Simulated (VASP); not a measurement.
# MoSe (F-43m) in VASP: further runs

MoSe is run at these levels: PBE; tasks: single point.

Program: VASP 6.6.1. These are calculated values, not measurements. Logs are shortened: lines on timing, memory, paths and dates and some standing lists are left out, and cuts for length are marked.

### Step 1. The cell of the first run

It takes space group F-43m (No. 216, cubic). The conventional cell has a = 5.679 Å, b = 5.679 Å, c = 5.679 Å, α = 90.00°, β = 90.00°, γ = 90.00°. Mo (site symmetry -43m) has 4 Se at 2.46 Å within 3.2 Å. Se (site symmetry -43m) has 4 Mo at 2.46 Å within 3.2 Å.

### Step 2. Single point, PBE, collinear spin

INCAR

```
ALGO = Normal
EDIFF = 1E-6
ENCUT = 520
GGA = PE
ISIF = 2
ISMEAR = 0
ISPIN = 2
LASPH = True
LCHARG = False
LMAXMIX = 4
LORBIT = 11
LREAL = False
LWAVE = False
MAGMOM = 0.6 -0.01
NBANDS = 21
NELM = 150
NUPDOWN = 0.75
PREC = Accurate
SIGMA = 0.1
```

KPOINTS

```
k-points
0
Gamma
  12 12 12
```

POSCAR

```
MoSe
1.0
    0.0000000000      2.8392909712      2.8392909712
    2.8392909712      0.0000000000      2.8392909712
    2.8392909712      2.8392909712      0.0000000000
Mo Se
1 1
Direct
    0.0000000000      0.0000000000      0.0000000000
    0.2500000000      0.2500000000      0.2500000000
```

Potentials or basis: VASP PAW PBE potentials, release 64 (Mo_sv, Se).

The run is started by

```console
$ cat potpaw_PBE.64/Mo_sv/POTCAR potpaw_PBE.64/Se/POTCAR > POTCAR
$ mpirun -np 1 vasp_std > vasp.out
```

OUTCAR:

```text
EDIFF = 1E-6
   ENCUT = 520
   GGA = PE
   ISIF = 2
   ISMEAR = 0
   ISPIN = 2
   LASPH = True
   LORBIT = 11
   LREAL = False
   NELM = 150
   NUPDOWN = 0.75
   PREC = Accurate

 ion  position               nearest neighbor table
   1  0.000  0.000  0.000-   2 2.46   2 2.46   2 2.46   2 2.46
   2  0.250  0.250  0.250-   1 2.46   1 2.46   1 2.46   1 2.46

  LATTYP: Found a face centered cubic cell.
 ALAT       =     5.6785819424

  Lattice vectors:

 A1 = (   0.0000000000,   2.8392909712,   2.8392909712)
 A2 = (   2.8392909712,   0.0000000000,   2.8392909712)
 A3 = (   2.8392909712,   2.8392909712,   0.0000000000)

Analysis of symmetry for initial positions (statically):
=====================================================================
 Subroutine PRICEL returns:
 Original cell was already a primitive cell.

 Routine SETGRP: Setting up the symmetry group for a
 face centered cubic supercell.

 Subroutine GETGRP returns: Found 24 space group operations
 (whereof 24 operations were pure point group operations)
 out of a pool of 48 trial point group operations.

The static configuration has the point symmetry T_d .

Analysis of symmetry for dynamics (positions and initial velocities):
=====================================================================
 Subroutine PRICEL returns:
 Original cell was already a primitive cell.

 Routine SETGRP: Setting up the symmetry group for a
 face centered cubic supercell.

 Subroutine GETGRP returns: Found 24 space group operations
 (whereof 24 operations were pure point group operations)
 out of a pool of 48 trial point group operations.

The dynamic configuration has the point symmetry T_d .

Analysis of structural, dynamic, and magnetic symmetry:
=====================================================================
 Subroutine PRICEL returns:
 Original cell was already a primitive cell.

 Routine SETGRP: Setting up the symmetry group for a
 face centered cubic supercell.

 Subroutine GETGRP returns: Found 24 space group operations
 (whereof 24 operations were pure point group operations)
 out of a pool of 48 trial point group operations.

The overall configuration has the point symmetry T_d .

 Subroutine INISYM returns: Found 24 space group operations
 (whereof 24 operations are pure point group operations),
 and found     1 'primitive' translations

----------------------------------------------------------------------------------------

                                     Primitive cell

  volume of cell :      45.7783
[... 106 lines left out ...]
   IALGO  =     38    algorithm
   IMIX   =      4    mixing-type and parameters
     AMIX     =   0.40;   BMIX     =  1.00
     AMIX_MAG =   1.60;   BMIX_MAG =  1.00
  volume/ion in A,a.u.               =      22.89       154.46
  Fermi-wavevector in a.u.,A,eV,Ry     =   1.242219  2.347454 20.995269  1.543109
  Thomas-Fermi vector in A             =   2.376583
   LORBIT       =     11    0 simple, 1 ext, 2 COOP (PROOUT), +10 PAW based schemes
   GGA     = PE    functional components
   LHFCALC =     F    Hartree Fock is set to
   AEXX    =    0.0000 exact exchange contribution
   IVDW    =     0    specifies the selected vdW correction
   LEPSILON=     F    determine dielectric tensor
   LRPA    =     F    only Hartree local field effects (RPA)
 spin polarized calculation
 Gauss-broadening in eV      SIGMA  =   0.10
  energy-cutoff  :      520.00
  volume of cell :       45.78
 maximum number of plane-waves:      1258
 NGX is ok and might be reduce to    30

 number of electron      19.9999999 magnetization       0.7499672

 Free energy of the ion-electron system (eV)
  ---------------------------------------------------
  ext. energy  EPLUGINS =         0.00000000
  ---------------------------------------------------
  free energy    TOTEN  =       -13.48725525 eV

  energy without entropy =      -13.47070080  energy(sigma->0) =      -13.47897803

 E-fermi :   6.2322     XC(G=0): -10.2400

 val. band max:        6.2308151959   @ k =   0.5000   0.3333   0.0833
 cond. band min:       6.1730808597   @ k =  -0.3333   0.2500   0.0833
 fundamental gap:     -0.0577343362
 Fermi energy:         6.1602323025

 spin component 1

 k-point     1 :       0.0000    0.0000    0.0000
  band No.  band energies     occupation
      1     -54.8135      1.00000
      2     -28.9785      1.00000
      3     -28.9785      1.00000
      4     -28.9785      1.00000
      5      -8.4904      1.00000
      6       1.3056      1.00000
[... 565 lines left out ...]
     20      19.3069      0.00000
     21      22.0185      0.00000

 [... further k-points ...]

 spin component 2

 k-point     1 :       0.0000    0.0000    0.0000
  band No.  band energies     occupation
      1     -54.3884      1.00000
      2     -28.5090      1.00000
      3     -28.5090      1.00000
      4     -28.5090      1.00000
      5      -8.4757      1.00000
      6       1.4361      1.00000
[... 565 lines left out ...]
     20      19.4488      0.00000
     21      22.1879      0.00000

 [... further k-points ...]
[... 5 lines left out ...]
  --------------------------------------------------------------------------------------
  -------------------------------------------------------------------------------------
  Total       -0.1918913     -0.1918913     -0.1918913      0.0000000      0.0000000      0.0000000
  in kB       -6.7159292     -6.7159292     -6.7159292      0.0000000      0.0000000      0.0000000
  external PRESSURE =      -6.7159292 kB  Pullay stress =       0.0000000 kB

 VOLUME and BASIS-vectors are now :
 -----------------------------------------------------------------------------
  energy-cutoff  :      520.00
  volume of cell :       45.78
      direct lattice vectors                 reciprocal lattice vectors
     0.000000000  2.839290971  2.839290971    -0.176100303  0.176100303  0.176100303
     2.839290971  0.000000000  2.839290971     0.176100303 -0.176100303  0.176100303
     2.839290971  2.839290971  0.000000000     0.176100303  0.176100303 -0.176100303

 POSITION                                       TOTAL-FORCE (eV/Angst)
 -----------------------------------------------------------------------------------
      0.00000      0.00000      0.00000         0.000000      0.000000      0.000000
      1.41965      1.41965      1.41965        -0.000000     -0.000000     -0.000000
 -----------------------------------------------------------------------------------
    total drift:                                0.000000      0.000000      0.000000

  FREE ENERGIE OF THE ION-ELECTRON SYSTEM (eV)
  ---------------------------------------------------
  free  energy   TOTEN  =       -13.4872552493 eV

  energy  without entropy=      -13.4707008029  energy(sigma->0) =      -13.47897803

 total charge

# of ion       s       p       d       tot
------------------------------------------
    1        2.253   6.097   4.091  12.441
    2        1.428   2.406   0.133   3.967
--------------------------------------------------
tot          3.682   8.503   4.224  16.408

 magnetization (x)

# of ion       s       p       d       tot
------------------------------------------
    1        0.017   0.005   0.663   0.685
    2       -0.003  -0.025   0.010  -0.017
--------------------------------------------------
tot          0.014  -0.020   0.673   0.667
```

OSZICAR:

```text
N       E                     dE             d eps       ncg     rms          rms(c)
DAV:   1     0.139526864086E+03    0.13953E+03   -0.97067E+03  6064   0.867E+02
DAV:   2    -0.979706750619E+01   -0.14932E+03   -0.14471E+03  7067   0.256E+02
DAV:   3    -0.138376557382E+02   -0.40406E+01   -0.40014E+01  7236   0.391E+01
DAV:   4    -0.138569150374E+02   -0.19259E-01   -0.19257E-01  6503   0.311E+00
DAV:   5    -0.138570350553E+02   -0.12002E-03   -0.12002E-03  7342   0.247E-01    0.123E+01
DAV:   6    -0.135089275911E+02    0.34811E+00   -0.13964E+00  6328   0.788E+00    0.461E+00
DAV:   7    -0.134913798759E+02    0.17548E-01   -0.10763E-01  6443   0.230E+00    0.315E+00
DAV:   8    -0.134866484266E+02    0.47314E-02   -0.92497E-03  7143   0.671E-01    0.109E+00
DAV:   9    -0.134870546910E+02   -0.40626E-03   -0.81245E-04  6858   0.188E-01    0.149E-01
DAV:  10    -0.134871828762E+02   -0.12819E-03   -0.14052E-04  6911   0.525E-02    0.928E-02
DAV:  11    -0.134872481060E+02   -0.65230E-04   -0.82635E-05  6588   0.497E-02    0.238E-02
DAV:  12    -0.134872546329E+02   -0.65268E-05   -0.66068E-06  7116   0.190E-02    0.409E-03
DAV:  13    -0.134872552493E+02   -0.61639E-06   -0.14332E-06  5589   0.535E-03
   1 F= -.13487255E+02 E0= -.13478978E+02  d E =-.165544E-01  mag=     0.7500
```

Wall time 1.8 min (1 thread of Intel Xeon Platinum 8488C (Sapphire Rapids), shared host); peak memory 0.25 GiB.

Results:

```
Free energy                                           : -13.4873 eV
Pressure                                              : -0.7 GPa
Net moment                                            : 0.75 μB per cell
Site moments                                          : Mo +0.69; Se -0.02 μB
Valence electrons inside the program's atomic spheres : Mo 12.44; Se 3.97
```

Caveat: the total moment is fixed, so each spin has its own Fermi level and the state may be an excited one.

### Step 3. Single point, PBE, collinear spin

INCAR

```
ALGO = Normal ; EDIFF = 1E-7
ENCUT = 520 ; GGA = PE
ISIF = 2 ; ISMEAR = 0
ISPIN = 2 ; LASPH = True
LCHARG = False ; LMAXMIX = 4
LORBIT = 11 ; LREAL = False
LWAVE = False ; MAGMOM = 0.87 -0.01
NBANDS = 21 ; NELM = 150
NUPDOWN = 1.12 ; PREC = Accurate
SIGMA = 0.1
```

KPOINTS is that of step 2.

POSCAR is that of step 2.

Potentials or basis: VASP PAW PBE potentials, release 64 (Mo_sv, Se).

The run is started by

```console
$ cat potpaw_PBE.64/Mo_sv/POTCAR potpaw_PBE.64/Se/POTCAR > POTCAR
$ mpirun -np 1 vasp_std > vasp.out
```

OUTCAR:

```text
EDIFF = 1E-7
   ENCUT = 520
   GGA = PE
   ISIF = 2
   ISMEAR = 0
   ISPIN = 2
   LASPH = True
   LORBIT = 11
   LREAL = False
   NELM = 150
   NUPDOWN = 1.12
   PREC = Accurate

 ion  position               nearest neighbor table
   1  0.000  0.000  0.000-   2 2.46   2 2.46   2 2.46   2 2.46
   2  0.250  0.250  0.250-   1 2.46   1 2.46   1 2.46   1 2.46

  LATTYP: Found a face centered cubic cell.
 ALAT       =     5.6785819424

  Lattice vectors:

 A1 = (   0.0000000000,   2.8392909712,   2.8392909712)
 A2 = (   2.8392909712,   0.0000000000,   2.8392909712)
 A3 = (   2.8392909712,   2.8392909712,   0.0000000000)

Analysis of symmetry for initial positions (statically):
=====================================================================
 Subroutine PRICEL returns:
 Original cell was already a primitive cell.

 Routine SETGRP: Setting up the symmetry group for a
 face centered cubic supercell.

[... 774 lines left out ...]
      3     -28.4231      1.00000
      4     -28.4231      1.00000
      5      -8.4610      1.00000
      6       1.4701      1.00000
[... 565 lines left out ...]
     20      19.4915      0.00000
     21      22.2348      0.00000

 [... further k-points ...]

------------------------ aborting loop because EDIFF is reached ----------------------------------------

  FORCE on cell =-STRESS in cart. coord.  units (eV):
  Direction    XX          YY          ZZ          XY          YZ          ZX
  --------------------------------------------------------------------------------------
  -------------------------------------------------------------------------------------
  Total        0.0256020      0.0256020      0.0256020      0.0000000      0.0000000     -0.0000000
  in kB        0.8960359      0.8960359      0.8960359      0.0000000      0.0000000     -0.0000000
  external PRESSURE =       0.8960359 kB  Pullay stress =       0.0000000 kB

 VOLUME and BASIS-vectors are now :
 -----------------------------------------------------------------------------
  energy-cutoff  :      520.00
  volume of cell :       45.78
      direct lattice vectors                 reciprocal lattice vectors
     0.000000000  2.839290971  2.839290971    -0.176100303  0.176100303  0.176100303
     2.839290971  0.000000000  2.839290971     0.176100303 -0.176100303  0.176100303
     2.839290971  2.839290971  0.000000000     0.176100303  0.176100303 -0.176100303

 POSITION                                       TOTAL-FORCE (eV/Angst)
 -----------------------------------------------------------------------------------
      0.00000      0.00000      0.00000        -0.000000     -0.000000     -0.000000
      1.41965      1.41965      1.41965         0.000000      0.000000      0.000000
 -----------------------------------------------------------------------------------
    total drift:                                0.000000      0.000000      0.000000

  FREE ENERGIE OF THE ION-ELECTRON SYSTEM (eV)
  ---------------------------------------------------
  free  energy   TOTEN  =       -13.4991150425 eV

  energy  without entropy=      -13.4867211267  energy(sigma->0) =      -13.49291808

 total charge

# of ion       s       p       d       tot
------------------------------------------
    1        2.258   6.100   4.075  12.433
    2        1.428   2.411   0.130   3.970
--------------------------------------------------
tot          3.686   8.511   4.206  16.403

 magnetization (x)

# of ion       s       p       d       tot
------------------------------------------
    1        0.026   0.010   0.960   0.995
    2       -0.004  -0.031   0.018  -0.017
--------------------------------------------------
tot          0.022  -0.021   0.977   0.978
```

stdout:

```text
POSCAR found type information on POSCAR MoSe
 POSCAR found :  2 types and       2 ions
 scaLAPACK will be used
 LDA part: xc-table for (Slater+PW92), standard interpolation
 POSCAR, INCAR and KPOINTS ok, starting setup
 FFT: planning ... GRIDC
 FFT: planning ... GRID_SOFT
 FFT: planning ... GRID
 WAVECAR not read
 entering main loop
```

Run time: 2 min. Hardware: 1 thread of Intel Xeon Platinum 8488C (Sapphire Rapids), shared host; peak memory 0.26 GiB.

Results:

```
Free energy                                           : -13.4991 eV
Pressure                                              : 0.1 GPa
Net moment                                            : 1.12 μB per cell
Site moments                                          : Mo +0.99; Se -0.02 μB
Valence electrons inside the program's atomic spheres : Mo 12.43; Se 3.97
```

Caveat: the total moment is fixed, so each spin has its own Fermi level and the state may be an excited one.

### Step 4. Single point, PBE, collinear spin

INCAR

```
ALGO = Normal
EDIFF = 1E-6
ENCUT = 520
GGA = PE
ISIF = 2
ISMEAR = 0
ISPIN = 2
LASPH = True
LCHARG = True
LELF = True
LMAXMIX = 4
LORBIT = 11
LREAL = False
LVHAR = True
LWAVE = False
MAGMOM = 1.13 0
NBANDS = 21
NELM = 150
NUPDOWN = 1.5
PREC = Accurate
SIGMA = 0.1
```

KPOINTS is that of step 3.

POSCAR is that of step 3.

The run is started by

```console
$ cat potpaw_PBE.64/Mo_sv/POTCAR potpaw_PBE.64/Se/POTCAR > POTCAR
$ mpirun -np 1 vasp_std > vasp.out
```

Run time: 2 min. Hardware: 1 thread of Intel Xeon Platinum 8488C (Sapphire Rapids), shared host; peak memory 0.25 GiB.

Results (log left out):

```
Free energy                                           : -13.4659 eV
Pressure                                              : 1.2 GPa
Net moment                                            : 1.50 μB per cell
Site moments                                          : Mo +1.29; Se -0.01 μB
Valence electrons inside the program's atomic spheres : Mo 12.42; Se 3.98
```

Caveat: the total moment is fixed, so each spin has its own Fermi level and the state may be an excited one.

### Step 5. The runs side by side

| fixed moment (μB) | pressure (GPa) | moment (μB) |
| --- | --- | --- |
| 0.75 | -0.7 | 0.75 |
| 1.12 | 0.1 | 1.12 |
| 1.5 | 1.2 | 1.50 |

Alike in all rows: task single point; level PBE; potentials or basis VASP PAW PBE potentials, release 64 (Mo_sv, Se); spin collinear; cell as given; k mesh 12 × 12 × 12; cutoff (eV) 520; smearing gaussian 0.1 eV.

Caveats: the total moment is fixed, so each spin has its own Fermi level and the state may be an excited one.

Total energies depend on the potentials used, so only differences within one code and one set of settings carry meaning.
